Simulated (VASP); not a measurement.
Write the native input for VASP 6.6.1 that does the following.

```
Task                   : single point
Functional             : PBE
Dispersion             : D3(BJ)
Potentials or basis    : VASP PAW PBE potentials, release 64 (Al, W_sv)
Cutoff                 : 520 eV
k mesh                 : 4 × 3 × 1
Occupations            : gaussian, width 0.1 eV
Spin                   : no spin polarisation
Dipole correction      : no
Further INCAR settings : LREAL = Auto; ALGO = Normal; EDIFF = 1e-07; NBANDS = 49
```

The structure of Al18W lies in POSCAR:

```
Al18W
1.0
    5.7275650000      0.0000000000      0.0000000000
    4.2956740000      7.4403250000      0.0000000000
    0.0000000000      0.0000000000     17.6765370000
Al W
18 1
Direct
    0.1666665958      0.1111111410      0.0565721668
    0.6666666831      0.1111111410      0.0565721668
    0.1666665712      0.4444444295      0.0565721668
    0.6666666585      0.4444444295      0.0565721668
    0.1666666204      0.7777778524      0.0565721668
    0.6666665331      0.7777778524      0.0565721668
   -0.1823213453      0.2178520428      0.1908335326
    0.3165704951      0.2213664054      0.1895864558
   -0.1783214098      0.5531235531      0.1863872997
    0.3228986598      0.5486500926      0.1892161344
   -0.1597725584      0.8850747783      0.1866030094
    0.3299063208      0.8861049753      0.1872455561
    0.0236913717      0.0187339935      0.3334701814
    0.5439838225     -0.0259320661      0.3125443632
   -0.0869990245      0.3650953419      0.3169800736
    0.4513588794      0.3247792267      0.3313460663
   -0.0032772005      0.6642045878      0.3180189083
    0.4646415472      0.6776820905      0.3171544856
    0.2457485553      1.1729673099      0.4114973991
```

The input as run:

INCAR

```
ALGO     = Normal         # electronic algorithm
EDIFF    = 1E-7           # SCF threshold, eV
ENCUT    = 520            # plane-wave cutoff, eV
GGA      = PE             # functional
ISIF     = 2              # what is computed and relaxed
ISMEAR   = 0              # smearing method
IVDW     = 12             # dispersion correction
LASPH    = T              # aspherical terms in the spheres
LCHARG   = F              # write CHGCAR
LREAL    = Auto         
LWAVE    = F              # write WAVECAR
NBANDS   = 49             # bands
NELM     = 80             # most SCF steps
PREC     = Accurate       # precision mode
SIGMA    = 0.1            # smearing width, eV
```

KPOINTS

```
k-points
0
Gamma
  4 3 1
```

Potentials or basis: VASP PAW PBE potentials, release 64 (Al, W_sv).

Command:

```console
$ cat potpaw_PBE.64/Al/POTCAR potpaw_PBE.64/W_sv/POTCAR > POTCAR
$ mpirun -np 1 vasp_std > vasp.out
```

Results of the run:

```json
{
 "Largest force": "0.117 eV/Å",
 "Band gap on the k mesh": "zero (bands 34 and 35 overlap by 0.24 eV)",
 "Dispersion energy per atom": "-0.242 eV"
}
```

Caveat: there is no dipole correction, which matters where the two faces differ; spin-orbit coupling is left out, which moves the levels of the heavy elements.

Wall time 26 min on 1 thread of Intel Xeon 8259CL, on a shared host, peak memory 0.86 GiB.
